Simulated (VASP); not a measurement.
# Al in VASP: single point with PBEsol

Aim: the single point of Al with PBEsol.

Everything below comes from runs of VASP 6.6.1. Logs are shortened: lines on timing, memory, paths and dates and some standing lists are left out, and cuts for length are marked.

## (1) The cell of the first run

The cell holds a slab with vacuum, 15 atoms: a = 4.014 Å, b = 2.839 Å, c = 35.871 Å, α = 90.00°, β = 90.00°, γ = 90.00°.

## (2) Single point, PBEsol

INCAR

```
SYSTEM = Al
PREC     = Accurate       ! precision mode
ENCUT    = 520            ! plane-wave cutoff, eV
EDIFF    = 1E-7           ! SCF threshold, eV
ISMEAR   = 1              ! smearing method
SIGMA    = 0.1            ! smearing width, eV
LREAL    = Auto         
LASPH    = .TRUE.         ! aspherical terms in the spheres
NELM     = 100            ! most SCF steps
ALGO     = Normal         ! electronic algorithm
ISIF     = 2              ! what is computed and relaxed
LWAVE    = .FALSE.        ! write WAVECAR
LCHARG   = .TRUE.         ! write CHGCAR
LDIPOL   = .TRUE.       
IDIPOL   = 3            
DIPOL    = 0.5 0.5 0.500
GGA      = PS             ! functional
LELF     = .TRUE.         ! ELF
LVHAR    = .TRUE.       
LVACPOTAV= .TRUE.       
NBANDS   = 36             ! bands
```

KPOINTS

```
regular mesh
0
G
  12 16 1
  0 0 0
```

POSCAR

```
Al
1.0
    4.0144529650      0.0000000000      0.0000000000
    0.0000000000      2.8386469140      0.0000000000
    0.0000000000      0.0000000000     35.8705283980
Al
15
Direct
    0.0000000000      0.0000000000      0.2263818440
    0.5000000000      0.5000000000      0.2627446585
    0.0000000000      0.0000000000      0.3035861411
    0.5000000000      0.5000000000      0.3418728038
    0.0000000000      0.0000000000      0.3816816674
    0.5000000000      0.5000000000      0.4212821558
    0.0000000000      0.0000000000      0.4607327524
    0.5000000000      0.5000000000      0.4999999991
    0.0000000000      0.0000000000      0.5392672464
    0.5000000000      0.5000000000      0.5787178437
    0.0000000000      0.0000000000      0.6183183329
    0.5000000000      0.5000000000      0.6581271970
    0.0000000000      0.0000000000      0.6964138595
    0.5000000000      0.5000000000      0.7372553415
    0.0000000000      0.0000000000      0.7736181568
```

Potentials or basis: VASP PAW PBE potentials, release 64 (Al).

On the command line:

```
$ cat potpaw_PBE.64/Al/POTCAR > POTCAR
$ mpirun -np 1 vasp_std > vasp.out
```

OUTCAR:

```text
SYSTEM = Al
   PREC = Accurate
   ENCUT = 520
   EDIFF = 1E-7
   ISMEAR = 1
   LREAL = Auto
   LASPH = .TRUE.
   NELM = 100
   ISIF = 2
   GGA = PS

 ion  position               nearest neighbor table
   1  0.000  0.000  0.226-   3 2.77   2 2.78   2 2.78   2 2.78   2 2.78
   2  0.500  0.500  0.263-   1 2.78   1 2.78   1 2.78   1 2.78   4 2.84   3 2.86   3 2.86   3 2.86
                             3 2.86
   3  0.000  0.000  0.304-   1 2.77   5 2.80   4 2.82   4 2.82   4 2.82   4 2.82   2 2.86   2 2.86
                             2 2.86   2 2.86
   4  0.500  0.500  0.342-   3 2.82   3 2.82   3 2.82   3 2.82   2 2.84   5 2.84   5 2.84   5 2.84
                             5 2.84   6 2.85
   5  0.000  0.000  0.382-   3 2.80   7 2.84   6 2.84   6 2.84   6 2.84   6 2.84   4 2.84   4 2.84
                             4 2.84   4 2.84
   6  0.500  0.500  0.421-   8 2.82   7 2.84   7 2.84   7 2.84   7 2.84   5 2.84   5 2.84   5 2.84
                             5 2.84   4 2.85
   7  0.000  0.000  0.461-   9 2.82   8 2.83   8 2.83   8 2.83   8 2.83   5 2.84   6 2.84   6 2.84
                             6 2.84   6 2.84
   8  0.500  0.500  0.500-   6 2.82  10 2.82   7 2.83   7 2.83   7 2.83   7 2.83   9 2.83   9 2.83
                             9 2.83   9 2.83
   9  0.000  0.000  0.539-   7 2.82   8 2.83   8 2.83   8 2.83   8 2.83  11 2.84  10 2.84  10 2.84
                            10 2.84  10 2.84
  10  0.500  0.500  0.579-   8 2.82   9 2.84   9 2.84   9 2.84   9 2.84  11 2.84  11 2.84  11 2.84
                            11 2.84  12 2.85
  11  0.000  0.000  0.618-  13 2.80   9 2.84  10 2.84  10 2.84  10 2.84  10 2.84  12 2.84  12 2.84
                            12 2.84  12 2.84
  12  0.500  0.500  0.658-  13 2.82  13 2.82  13 2.82  13 2.82  14 2.84  11 2.84  11 2.84  11 2.84
                            11 2.84  10 2.85
  13  0.000  0.000  0.696-  15 2.77  11 2.80  12 2.82  12 2.82  12 2.82  12 2.82  14 2.86  14 2.86
                            14 2.86  14 2.86
  14  0.500  0.500  0.737-  15 2.78  15 2.78  15 2.78  15 2.78  12 2.84  13 2.86  13 2.86  13 2.86
                            13 2.86
  15  0.000  0.000  0.774-  13 2.77  14 2.78  14 2.78  14 2.78  14 2.78

  LATTYP: Found a simple orthorhombic cell.
 ALAT       =     2.8386469140
 B/A-ratio  =     1.4142135625
 C/A-ratio  =    12.6364882582

  Lattice vectors:

 A1 = (   0.0000000000,  -2.8386469140,   0.0000000000)
 A2 = (   4.0144529650,   0.0000000000,   0.0000000000)
 A3 = (   0.0000000000,   0.0000000000,  35.8705283980)

Analysis of symmetry for initial positions (statically):
=====================================================================
 Subroutine PRICEL returns:
 Original cell was already a primitive cell.

 Routine SETGRP: Setting up the symmetry group for a
 simple orthorhombic supercell.

 Subroutine GETGRP returns: Found  8 space group operations
 (whereof  8 operations were pure point group operations)
 out of a pool of  8 trial point group operations.

The static configuration has the point symmetry D_2h.

Analysis of symmetry for dynamics (positions and initial velocities):
=====================================================================
 Subroutine PRICEL returns:
 Original cell was already a primitive cell.

 Routine SETGRP: Setting up the symmetry group for a
 simple orthorhombic supercell.

 Subroutine GETGRP returns: Found  8 space group operations
 (whereof  8 operations were pure point group operations)
 out of a pool of  8 trial point group operations.

The dynamic configuration has the point symmetry D_2h.

 Subroutine INISYM returns: Found  8 space group operations
 (whereof  8 operations are pure point group operations),
 and found     1 'primitive' translations

----------------------------------------------------------------------------------------

                                     Primitive cell

  volume of cell :     408.7667

  direct lattice vectors                    reciprocal lattice vectors
     4.014452965  0.000000000  0.000000000     0.249099942  0.000000000  0.000000000
     0.000000000  2.838646914  0.000000000     0.000000000  0.352280516  0.000000000
     0.000000000  0.000000000 35.870528398     0.000000000  0.000000000  0.027878039

  length of vectors
[... 57 lines left out ...]

 Subroutine IBZKPT returns following result:
 ===========================================

 Found     63 irreducible k-points:

 Following reciprocal coordinates:
            Coordinates               Weight
  0.000000  0.000000  0.000000      1.000000
  0.083333  0.000000  0.000000      2.000000
  0.166667  0.000000  0.000000      2.000000
  0.250000  0.000000  0.000000      2.000000
  0.333333  0.000000  0.000000      2.000000
  0.416667  0.000000  0.000000      2.000000
[... 16 lines left out ...]
  0.083333  0.187500  0.000000      4.000000
  0.166667  0.187500  0.000000      4.000000
 [... further k-points ...]
   k-points           NKPTS =     63   k-points in BZ     NKDIM =     63   number of bands    NBANDS=     36
   number of dos      NEDOS =    301   number of ions     NIONS =     15
   total plane-waves  NPLWV = 194400
   dimension x,y,z NGX =    30 NGY =   24 NGZ =  270
   dimension x,y,z NGXF=    60 NGYF=   48 NGZF=  540
   ions per type =              15
   NGX,Y,Z   is equivalent  to a cutoff of  12.42, 14.06, 12.51 a.u.
   NGXF,Y,Z  is equivalent  to a cutoff of  24.85, 28.11, 25.03 a.u.
 SYSTEM =  Al
   PREC   = accura    normal or accurate (medium, high low for compatibility)
   ISTART =      0    job   : 0-new  1-cont  2-samecut
   ICHARG =      2    charge: 1-file 2-atom 10-const
   ISPIN  =      1    spin polarized calculation?
   LNONCOLLINEAR =      F non collinear calculations
   LSORBIT =      F    spin-orbit coupling
   LASPH  =      T    aspherical Exc in radial PAW
   ENCUT  =  520.0 eV  38.22 Ry    6.18 a.u.   7.46  5.28 66.70*2*pi/ulx,y,z
   NELM   =    100;   NELMIN=  2; NELMDL= -5     # of ELM steps
   EDIFF  = 0.1E-06   stopping-criterion for ELM
   LREAL  =      T    real-space projection
   EDIFFG = 0.1E-05   stopping-criterion for IOM
   NSW    =      0    number of steps for IOM
   IBRION =     -1    ionic relax: 0-MD 1-quasi-New 2-CG
   NFREE  =      0    steps in history (QN), initial steepest desc. (CG)
   ISIF   =      2    stress and relaxation
   ISYM   =      2    0-nonsym 1-usesym 2-fastsym
   POTIM  = 0.5000    time-step for ionic-motion
   TEBEG  =    0.0;   TEEND  =   0.0 temperature during run
   PSTRESS=    0.0 pullay stress
   NELECT =      45.0000    total number of electrons
   NUPDOWN=      -1.0000    fix difference up-down
   EMIN   =  10.00;   EMAX   =-10.00  energy-range for DOS
   EFERMI =   0.00;   METHOD = LEGACY
   ISMEAR =     1;   SIGMA  =   0.10  broadening in eV -4-tet -1-fermi 0-gaus
   EFERMI_NEDOS =   21; number of points for ismear=-14 and -15
   IALGO  =     38    algorithm
   IMIX   =      4    mixing-type and parameters
     AMIX     =   0.40;   BMIX     =  1.00
     AMIX_MAG =   1.60;   BMIX_MAG =  1.00
  volume/ion in A,a.u.               =      27.25       183.90
  Fermi-wavevector in a.u.,A,eV,Ry     =   0.784610  1.482698  8.375921  0.615613
  Thomas-Fermi vector in A             =   1.888778
   LORBIT       =      0    0 simple, 1 ext, 2 COOP (PROOUT), +10 PAW based schemes
   GGA     = PS    functional components
   LHFCALC =     F    Hartree Fock is set to
   AEXX    =    0.0000 exact exchange contribution
   IVDW    =     0    specifies the selected vdW correction
   LEPSILON=     F    determine dielectric tensor
   LRPA    =     F    only Hartree local field effects (RPA)
 non-spin polarized calculation
 Methfessel and Paxton  Order N= 1 SIGMA  =   0.10
  energy-cutoff  :      520.00
  volume of cell :      408.77
 maximum number of plane-waves:     11064
 NGX is ok and might be reduce to    30

 dipolmoment           0.000000      0.000000     -0.000000 electrons x Angstroem

 number of electron      45.0000000 magnetization

 dipolmoment           0.000000      0.000000      0.000000 electrons x Angstroem

 Free energy of the ion-electron system (eV)
  ---------------------------------------------------
  ext. energy  EPLUGINS =         0.00000000
  ---------------------------------------------------
  free energy    TOTEN  =       -59.74813850 eV

  energy without entropy =      -59.74901728  energy(sigma->0) =      -59.74843143

 E-fermi :   3.2193     XC(G=0):  -6.6792

 val. band max:        3.2172163686   @ k =   0.2500   0.3125   0.0000
 cond. band min:       3.2197250221   @ k =   0.0833   0.1875   0.0000
 fundamental gap:      0.0025086535
 Fermi energy:         3.2193383197

 k-point     1 :       0.0000    0.0000    0.0000
  band No.  band energies     occupation
      1      -7.9942      2.00000
      2      -7.7674      2.00000
      3      -7.4092      2.00000
      4      -6.8604      2.00000
      5      -6.1940      2.00000
      6      -5.3912      2.00000
[... 877 lines left out ...]
     33       6.2145      0.00000
     34       6.4124      0.00000

 [... further k-points ...]

 [bands above 34 left out]

------------------------ aborting loop because EDIFF is reached ----------------------------------------

  FORCE on cell =-STRESS in cart. coord.  units (eV):
  Direction    XX          YY          ZZ          XY          YZ          ZX
  --------------------------------------------------------------------------------------
  -------------------------------------------------------------------------------------
  Total        0.8658486     -1.9633220      0.2260576     -0.0000000      0.0000000      0.0000000
  in kB        3.3937278     -7.6953182      0.8860416     -0.0000000      0.0000000      0.0000000
  external PRESSURE =      -1.1385163 kB  Pullay stress =       0.0000000 kB

 VOLUME and BASIS-vectors are now :
 -----------------------------------------------------------------------------
  energy-cutoff  :      520.00
  volume of cell :      408.77
      direct lattice vectors                 reciprocal lattice vectors
     4.014452965  0.000000000  0.000000000     0.249099942  0.000000000  0.000000000
     0.000000000  2.838646914  0.000000000     0.000000000  0.352280516  0.000000000
     0.000000000  0.000000000 35.870528398     0.000000000  0.000000000  0.027878039

 POSITION                                       TOTAL-FORCE (eV/Angst)
 -----------------------------------------------------------------------------------
      0.00000      0.00000      8.12044        -0.000000      0.000000     -0.012933
      2.00723      1.41932      9.42479        -0.000000      0.000000      0.003538
      0.00000      0.00000     10.88980        -0.000000      0.000000      0.004592
      2.00723      1.41932     12.26316        -0.000000      0.000000     -0.000374
      0.00000      0.00000     13.69112        -0.000000      0.000000     -0.005806
      2.00723      1.41932     15.11161        -0.000000      0.000000      0.002706
      0.00000      0.00000     16.52673        -0.000000      0.000000      0.003792
      2.00723      1.41932     17.93526        -0.000000      0.000000      0.000000
      0.00000      0.00000     19.34380        -0.000000      0.000000     -0.003792
      2.00723      1.41932     20.75891         0.000000      0.000000     -0.002706
      0.00000      0.00000     22.17941        -0.000000      0.000000      0.005806
      2.00723      1.41932     23.60737        -0.000000      0.000000      0.000374
      0.00000      0.00000     24.98073        -0.000000      0.000000     -0.004592
      2.00723      1.41932     26.44574        -0.000000      0.000000     -0.003538
      0.00000      0.00000     27.75009        -0.000000      0.000000      0.012933
 -----------------------------------------------------------------------------------
    total drift:                                0.000000      0.000000      0.000001

  FREE ENERGIE OF THE ION-ELECTRON SYSTEM (eV)
  ---------------------------------------------------
  free  energy   TOTEN  =       -59.7481385036 eV

  energy  without entropy=      -59.7490172768  energy(sigma->0) =      -59.74843143

 vacuum level on the upper side and lower side of the slab         7.292         7.292
```

Wall time 78 min (1 thread of Intel Xeon 8259CL, shared host); peak memory 0.8 GiB.

Results:

```yaml
Free_energy: -59.7481 eV
Largest_force: 0.013 eV/Å
Band_gap_on_the_k_mesh: zero (an odd number of electrons rules out a gap without spin polarisation)
```

Forces on the atoms (eV/Å):
```
Al   0.000  0.000 -0.013
Al   0.000  0.000  0.004
Al   0.000  0.000  0.005
Al   0.000  0.000  0.000
Al   0.000  0.000 -0.006
Al   0.000  0.000  0.003
Al   0.000  0.000  0.004
Al   0.000  0.000  0.000
Al   0.000  0.000 -0.004
Al   0.000  0.000 -0.003
Al   0.000  0.000  0.006
Al   0.000  0.000  0.000
Al   0.000  0.000 -0.005
Al   0.000  0.000 -0.004
Al   0.000  0.000  0.013
```

Caveat: the PAW data sets were made with another functional, which shifts forces and pressure a little.
